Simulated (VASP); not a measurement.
# TiB2 in VASP: single point with PBE

Aim: the single point of TiB2 with PBE.

Everything below comes from runs of VASP 6.6.1. Logs are shortened: lines on timing, memory, paths and dates and some standing lists are left out, and cuts for length are marked.

**1. The cell of the first run**

The cell holds a slab with vacuum, 9 atoms: a = 3.216 Å, b = 5.258 Å, c = 17.035 Å, α = 90.00°, β = 90.00°, γ = 90.00°.

**2. Single point, PBE**

INCAR reads:

```
PREC = Accurate ; ENCUT = 420
EDIFF = 1E-6 ; ISMEAR = 1
SIGMA = 0.1 ; LREAL = False
LASPH = True ; NELM = 120
ALGO = Normal ; ISIF = 2
LWAVE = False ; LCHARG = False
LDIPOL = True ; IDIPOL = 3
DIPOL = 0.5 0.5 0.500 ; GGA = PE
NBANDS = 37 ; GGA_COMPAT = False
NELMDL = -8
```

KPOINTS reads:

```
Automatic mesh
0
Gamma
  12 8 1
```

POSCAR reads:

```
TiB2
1.0
    3.2164110341      0.0000000000      0.0000000000
    0.0000000000      5.2576192527      0.0000000000
    0.0000000000      0.0000000000     17.0354879134
Ti B
3 6
Direct
    0.0000000000      0.0000000000      0.4108577145
    0.0000000000      0.5000000000      0.5000000094
    0.0000000000      0.0000000000      0.5891422790
    0.5000000000      0.6601431909      0.4139690371
    0.5000000000      0.3398568091      0.4139690371
    0.5000000000      0.1643952583      0.5000000023
    0.5000000000      0.8356047417      0.5000000023
    0.5000000000      0.6601431855      0.5860309591
    0.5000000000      0.3398568145      0.5860309591
```

Potentials or basis: VASP PAW PBE potentials, release 64 (Ti_sv, B).

Started as:

```console
$ cat potpaw_PBE.64/Ti_sv/POTCAR potpaw_PBE.64/B/POTCAR > POTCAR
$ mpirun -np 1 vasp_std > vasp.out
```

OUTCAR:

```text
PREC = Accurate
   ENCUT = 420
   EDIFF = 1E-6
   ISMEAR = 1
   LREAL = False
   LASPH = True
   NELM = 120
   ISIF = 2
   GGA = PE
   NELMDL = -8

 ion  position               nearest neighbor table
   1  0.000  0.000  0.411-   6 2.37   7 2.37   6 2.37   7 2.37   4 2.40   5 2.40   4 2.40   5 2.40

   2  0.000  0.500  0.500-   8 2.33   9 2.33   8 2.33   9 2.33   4 2.33   5 2.33   4 2.33   5 2.33
                             6 2.39   7 2.39   6 2.39   7 2.39
   3  0.000  0.000  0.589-   6 2.37   7 2.37   6 2.37   7 2.37   8 2.40   9 2.40   8 2.40   9 2.40

   4  0.500  0.660  0.414-   5 1.68   7 1.73   2 2.33   2 2.33   1 2.40   1 2.40
   5  0.500  0.340  0.414-   4 1.68   6 1.73   2 2.33   2 2.33   1 2.40   1 2.40
   6  0.500  0.164  0.500-   7 1.73   9 1.73   5 1.73   3 2.37   3 2.37   1 2.37   1 2.37   2 2.39
                             2 2.39
   7  0.500  0.836  0.500-   6 1.73   8 1.73   4 1.73   3 2.37   3 2.37   1 2.37   1 2.37   2 2.39
                             2 2.39
   8  0.500  0.660  0.586-   9 1.68   7 1.73   2 2.33   2 2.33   3 2.40   3 2.40
   9  0.500  0.340  0.586-   8 1.68   6 1.73   2 2.33   2 2.33   3 2.40   3 2.40

  LATTYP: Found a simple orthorhombic cell.
 ALAT       =     3.2164110341
 B/A-ratio  =     1.6346229375
 C/A-ratio  =     5.2964275190

  Lattice vectors:

 A1 = (   3.2164110341,   0.0000000000,   0.0000000000)
 A2 = (   0.0000000000,   5.2576192527,   0.0000000000)
 A3 = (   0.0000000000,   0.0000000000,  17.0354879134)

Analysis of symmetry for initial positions (statically):
=====================================================================
 Subroutine PRICEL returns:
 Original cell was already a primitive cell.

 Routine SETGRP: Setting up the symmetry group for a
 simple orthorhombic supercell.

 Subroutine GETGRP returns: Found  8 space group operations
 (whereof  8 operations were pure point group operations)
 out of a pool of  8 trial point group operations.

The static configuration has the point symmetry D_2h.

Analysis of symmetry for dynamics (positions and initial velocities):
=====================================================================
 Subroutine PRICEL returns:
 Original cell was already a primitive cell.

 Routine SETGRP: Setting up the symmetry group for a
 simple orthorhombic supercell.

 Subroutine GETGRP returns: Found  8 space group operations
 (whereof  8 operations were pure point group operations)
 out of a pool of  8 trial point group operations.

The dynamic configuration has the point symmetry D_2h.

 Subroutine INISYM returns: Found  8 space group operations
 (whereof  8 operations are pure point group operations),
 and found     1 'primitive' translations

----------------------------------------------------------------------------------------

                                     Primitive cell

  volume of cell :     288.0814

  direct lattice vectors                    reciprocal lattice vectors
     3.216411034  0.000000000  0.000000000     0.310905537  0.000000000  0.000000000
     0.000000000  5.257619253  0.000000000     0.000000000  0.190200156  0.000000000
     0.000000000  0.000000000 17.035487913     0.000000000  0.000000000  0.058700990

  length of vectors
     3.216411034  5.257619253 17.035487913     0.310905537  0.190200156  0.058700990

  position of ions in fractional coordinates (direct lattice)
     0.000000000  0.000000000  0.410857714
     0.000000000  0.500000000  0.500000009
     0.000000000  0.000000000  0.589142279
     0.500000000  0.660143191  0.413969037
     0.500000000  0.339856809  0.413969037
     0.500000000  0.164395258  0.500000002
     0.500000000  0.835604742  0.500000002
     0.500000000  0.660143185  0.586030959
     0.500000000  0.339856815  0.586030959

  ion indices of the primitive-cell ions
   primitive index   ion index
                 1           1
                 2           2
                 3           3
                 4           4
                 5           5
                 6           6
                 7           7
                 8           8
                 9           9

----------------------------------------------------------------------------------------

 KPOINTS: Automatic mesh

Automatic generation of k-mesh.
 Grid dimensions read from file:
 generate k-points for:   12    8    1

 Generating k-lattice:

  Cartesian coordinates                     Fractional coordinates (reciprocal lattice)
     0.025908795  0.000000000  0.000000000     0.083333333  0.000000000  0.000000000
     0.000000000  0.023775019  0.000000000     0.000000000  0.125000000  0.000000000
     0.000000000  0.000000000  0.058700990     0.000000000  0.000000000  1.000000000

  Length of vectors
     0.025908795  0.023775019  0.058700990

  Shift w.r.t. Gamma in fractional coordinates (k-lattice)
     0.000000000  0.000000000  0.000000000

 Subroutine IBZKPT returns following result:
 ===========================================

 Found     35 irreducible k-points:

 Following reciprocal coordinates:
            Coordinates               Weight
  0.000000  0.000000  0.000000      1.000000
  0.083333  0.000000  0.000000      2.000000
  0.166667  0.000000  0.000000      2.000000
  0.250000  0.000000  0.000000      2.000000
  0.333333  0.000000  0.000000      2.000000
  0.416667  0.000000  0.000000      2.000000
[... 16 lines left out ...]
  0.083333  0.375000  0.000000      4.000000
  0.166667  0.375000  0.000000      4.000000
 [... further k-points ...]
   k-points           NKPTS =     35   k-points in BZ     NKDIM =     35   number of bands    NBANDS=     37
   number of dos      NEDOS =    301   number of ions     NIONS =      9
   total plane-waves  NPLWV = 103680
   dimension x,y,z NGX =    24 NGY =   36 NGZ =  120
   dimension x,y,z NGXF=    48 NGYF=   72 NGZF=  240
   ions per type =               3   6
   NGX,Y,Z   is equivalent  to a cutoff of  12.40, 11.38, 11.71 a.u.
   NGXF,Y,Z  is equivalent  to a cutoff of  24.81, 22.77, 23.42 a.u.
 SYSTEM =  unknown system
   PREC   = accura    normal or accurate (medium, high low for compatibility)
   ISTART =      0    job   : 0-new  1-cont  2-samecut
   ICHARG =      2    charge: 1-file 2-atom 10-const
   ISPIN  =      1    spin polarized calculation?
   LNONCOLLINEAR =      F non collinear calculations
   LSORBIT =      F    spin-orbit coupling
   LASPH  =      T    aspherical Exc in radial PAW
   ENCUT  =  420.0 eV  30.87 Ry    5.56 a.u.   5.37  8.79 28.47*2*pi/ulx,y,z
   NELM   =    120;   NELMIN=  2; NELMDL= -8     # of ELM steps
   EDIFF  = 0.1E-05   stopping-criterion for ELM
   LREAL  =      F    real-space projection
   EDIFFG = 0.1E-04   stopping-criterion for IOM
   NSW    =      0    number of steps for IOM
   IBRION =     -1    ionic relax: 0-MD 1-quasi-New 2-CG
   NFREE  =      0    steps in history (QN), initial steepest desc. (CG)
   ISIF   =      2    stress and relaxation
   ISYM   =      2    0-nonsym 1-usesym 2-fastsym
   POTIM  = 0.5000    time-step for ionic-motion
   TEBEG  =    0.0;   TEEND  =   0.0 temperature during run
   PSTRESS=    0.0 pullay stress
   NELECT =      54.0000    total number of electrons
   NUPDOWN=      -1.0000    fix difference up-down
   EMIN   =  10.00;   EMAX   =-10.00  energy-range for DOS
   EFERMI =   0.00;   METHOD = LEGACY
   ISMEAR =     1;   SIGMA  =   0.10  broadening in eV -4-tet -1-fermi 0-gaus
   EFERMI_NEDOS =   21; number of points for ismear=-14 and -15
   IALGO  =     38    algorithm
   IMIX   =      4    mixing-type and parameters
     AMIX     =   0.40;   BMIX     =  1.00
     AMIX_MAG =   1.60;   BMIX_MAG =  1.00
  volume/ion in A,a.u.               =      32.01       216.01
  Fermi-wavevector in a.u.,A,eV,Ry     =   0.936917  1.770516 11.943371  0.877813
  Thomas-Fermi vector in A             =   2.063975
   LORBIT       =      0    0 simple, 1 ext, 2 COOP (PROOUT), +10 PAW based schemes
   GGA     = PE    functional components
   LHFCALC =     F    Hartree Fock is set to
   AEXX    =    0.0000 exact exchange contribution
   IVDW    =     0    specifies the selected vdW correction
   LEPSILON=     F    determine dielectric tensor
   LRPA    =     F    only Hartree local field effects (RPA)
 non-spin polarized calculation
 Methfessel and Paxton  Order N= 1 SIGMA  =   0.10
  energy-cutoff  :      420.00
  volume of cell :      288.08
 maximum number of plane-waves:      5660
 NGX is ok and might be reduce to    24
   NGX = 11   NGY = 17   NGZ = 57

 dipolmoment           0.000000      0.000000      0.000000 electrons x Angstroem

 number of electron      54.0000019 magnetization

 dipolmoment           0.000000      0.000000     -0.000000 electrons x Angstroem

 Free energy of the ion-electron system (eV)
  ---------------------------------------------------
  ext. energy  EPLUGINS =         0.00000000
  ---------------------------------------------------
  free energy    TOTEN  =       -65.07334531 eV

  energy without entropy =      -65.07429349  energy(sigma->0) =      -65.07366137

 E-fermi :  -0.7284     XC(G=0):  -4.6598

 val. band max:       -0.7457637085   @ k =   0.1667   0.5000   0.0000
 cond. band min:      -0.7053629282   @ k =   0.0833   0.2500   0.0000
 fundamental gap:      0.0404007803
 Fermi energy:        -0.7283592062

 k-point     1 :       0.0000    0.0000    0.0000
  band No.  band energies     occupation
      1     -57.6521      2.00000
      2     -57.6385      2.00000
      3     -56.9966      2.00000
      4     -34.1730      2.00000
      5     -34.0415      2.00000
      6     -33.8550      2.00000
[... 29 lines left out ...]
     36       1.8657      0.00000
     37       2.2179      0.00000
[... 918 lines left out ...]
     36       2.3644      0.00000
     37       2.3709      0.00000

 [... further k-points ...]

------------------------ aborting loop because EDIFF is reached ----------------------------------------

 vacuum level on the upper side and lower side of the slab       (xc-potential included)        -0.123        -0.123

  FORCE on cell =-STRESS in cart. coord.  units (eV):
  Direction    XX          YY          ZZ          XY          YZ          ZX
  --------------------------------------------------------------------------------------
  -------------------------------------------------------------------------------------
  Total       -5.3131421     -6.6201862     -0.0885235      0.0000000      0.0000000      0.0000000
  in kB      -29.5492703    -36.8184526     -0.4923272      0.0000000      0.0000000      0.0000000
  external PRESSURE =     -22.2866834 kB  Pullay stress =       0.0000000 kB

 VOLUME and BASIS-vectors are now :
 -----------------------------------------------------------------------------
  energy-cutoff  :      420.00
  volume of cell :      288.08
      direct lattice vectors                 reciprocal lattice vectors
     3.216411034  0.000000000  0.000000000     0.310905537  0.000000000  0.000000000
     0.000000000  5.257619253  0.000000000     0.000000000  0.190200156  0.000000000
     0.000000000  0.000000000 17.035487913     0.000000000  0.000000000  0.058700990

 POSITION                                       TOTAL-FORCE (eV/Angst)
 -----------------------------------------------------------------------------------
      0.00000      0.00000      6.99916        -0.000000     -0.000000     -0.011614
      0.00000      2.62881      8.51774        -0.000000      0.000000      0.000000
      0.00000      0.00000     10.03633         0.000000      0.000000      0.011614
      1.60821      3.47078      7.05216        -0.000000      0.001445     -0.010647
      1.60821      1.78684      7.05216         0.000000     -0.001445     -0.010647
      1.60821      0.86433      8.51774        -0.000000      0.003887      0.000000
      1.60821      4.39329      8.51774         0.000000     -0.003887      0.000000
      1.60821      3.47078      9.98332        -0.000000      0.001445      0.010647
      1.60821      1.78684      9.98332        -0.000000     -0.001445      0.010647
 -----------------------------------------------------------------------------------
    total drift:                                0.000000      0.000000     -0.000155

  FREE ENERGIE OF THE ION-ELECTRON SYSTEM (eV)
  ---------------------------------------------------
  free  energy   TOTEN  =       -65.0733453081 eV

  energy  without entropy=      -65.0742934941  energy(sigma->0) =      -65.07366137

 vacuum level on the upper side and lower side of the slab         3.695         3.695
```

Run time: 8.4 min. Hardware: 1 thread of Intel Xeon 8481C, shared host; peak memory 0.44 GiB.

What came out:

```
Free energy            : -65.0733 eV
Largest force          : 0.012 eV/Å
Band gap on the k mesh : zero (bands 27 and 28 overlap by 0.70 eV)
```

Forces in eV/Å, atoms in the order of the input:
```
Ti   0.000  0.000 -0.012
Ti   0.000  0.000  0.000
Ti   0.000  0.000  0.012
B    0.000  0.001 -0.011
B    0.000 -0.001 -0.011
B    0.000  0.004  0.000
B    0.000 -0.004  0.000
B    0.000  0.001  0.011
B    0.000 -0.001  0.011
```

Levels at points of the mesh, in eV from the Fermi level:
| k point | band 23 | band 24 | band 25 | band 26 | band 27 | band 28 | band 29 | band 30 | band 31 | band 32 |
| --- | --- | --- | --- | --- | --- | --- | --- | --- | --- | --- |
| (0.00, 0.00, 0.00) | -0.99 | -0.92 | -0.92 | -0.82 | 0.12 | 0.54 | 0.79 | 0.88 | 1.56 | 1.77 |
| (0.50, 0.00, 0.00) | -2.41 | -1.21 | -1.05 | -0.94 | -0.92 | 1.37 | 1.46 | 1.49 | 1.52 | 2.09 |
| (0.00, 0.50, 0.00) | -1.49 | -1.31 | -0.78 | -0.35 | 0.16 | 0.32 | 0.44 | 1.35 | 1.65 | 1.74 |
| (0.50, 0.50, 0.00) | -1.96 | -1.92 | -1.40 | -1.06 | -0.53 | -0.50 | -0.50 | 1.39 | 2.13 | 2.33 |

The gap in the log of VASP goes by the Fermi energy; the results here count the filled bands.